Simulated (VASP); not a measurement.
Write the native input for VASP 6.6.1 that does the following.

```yaml
Task: single point
Functional: PBE
Potentials_or_basis: VASP PAW PBE potentials, release 64 (Co, C, N)
Cutoff: 600 eV
k_mesh: 2 × 2 × 2
Occupations: gaussian, width 0.1 eV
Spin: no spin polarisation
Dipole_correction: no
Further_INCAR_settings: ALGO = Normal; EDIFF = 1e-06; NBANDS = 16
```

The structure of CoCN lies in POSCAR:

```
CoCN
1.0
    1.4019882300      0.8094382820      3.6070378002
   -1.4019882300      0.8094382820      3.6070378002
    0.0000000000     -1.6188765640      3.6070378002
Co C N
1 1 1
Direct
    0.9974950000      0.9974950000      0.9974950000
    0.5551223300      0.5551223300      0.5551223300
    0.4381660000      0.4381660000      0.4381660000
```

These files were run (other wordings do the same):

INCAR

```
PREC = Accurate
ENCUT = 600
EDIFF = 1E-6
ISMEAR = 0
SIGMA = 0.1
LREAL = False
LASPH = True
NELM = 120
ALGO = Normal
ISIF = 2
LWAVE = False
LCHARG = False
GGA = PE
NBANDS = 16
GGA_COMPAT = False
```

KPOINTS

```
regular mesh
0
Gamma
  2 2 2
```

Potentials or basis: VASP PAW PBE potentials, release 64 (Co, C, N).

Run with:

```console
$ cat potpaw_PBE.64/Co/POTCAR potpaw_PBE.64/C/POTCAR potpaw_PBE.64/N/POTCAR > POTCAR
$ mpirun -np 1 vasp_std > vasp.out
```

It gave:

* Pressure: 1.5 GPa
* Largest force: 2.424 eV/Å
* Band gap on the k mesh: zero (band 9 reaches 8.92 eV, above the bottom of band 10 at 6.70 eV)

Caveat: the k points lie up to 1.33 Å⁻¹ apart; the run has no spin polarisation; forces of over 1 eV/Å act on the atoms, so gaps and moduli don't describe the material at rest.

It took 8.2 s on 1 thread of Intel Xeon 6975P-C, on a shared host, peak memory 0.17 GiB.
